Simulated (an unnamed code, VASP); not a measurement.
**Two plane-wave programs on ZnAu**

```
Zn Au
1.0
     5.08349    0.00000    0.00000
     0.00000    5.08349    0.00000
     0.00000    0.00000    5.08349
Zn Au
4 4
Direct
  0.15356 0.15356 0.15356
  0.34644 0.84644 0.65356
  0.65356 0.34644 0.84644
  0.84644 0.65356 0.34644
  0.84906 0.84906 0.84906
  0.65094 0.15094 0.34906
  0.34906 0.65094 0.15094
  0.15094 0.34906 0.65094
```

Alike in both runs: functional PBE; k mesh 4 × 4 × 4; occupations gaussian, width 0.1 eV; no spin polarisation.

The unnamed code relaxed the structure, and its values are those at the end. VASP's run is a single point on that final structure, the one shown.

|  | VASP | unnamed code |
| --- | --- | --- |
| version | VASP 6.6.1 | unnamed code |
| potentials or method | VASP PAW PBE potentials, release 64 (Zn, Au) | scalar-relativistic, plane waves, PAW |
| plane-wave cutoff (eV) | 520 | 420 |
| valence electrons in the cell | 92 | 124 |

```csv
,VASP,unnamed code,unnamed code less VASP
gap on the k mesh at the Fermi level (eV),none,none,-
pressure (GPa),0.2,0.0,-0.13
rms of the force components (eV/Å),0.004,0.004,-0.0004
```

A gap of «none» marks a metal or a gap that the smearing closes. VASP's potentials hold 92 valence electrons a cell and the unnamed code's 124, so a difference there can come from the potentials and not from the codes.

Neither program's run includes spin-orbit coupling.

Run times:

- unnamed code: 36 s of wall time on 1 thread of an Intel Xeon 6975P-C (Granite Rapids), started by `dft run input.yaml --threads 1 --pin off --max-ram 2560MiB --backend cpu --events-out ev --progress --plain --runs-dir out`.

Each run was timed once on a shared host, so it is rough. The unnamed code's time covers its whole relaxation, of 5 steps. The unnamed code was a development build. These times show the scale of the cost.
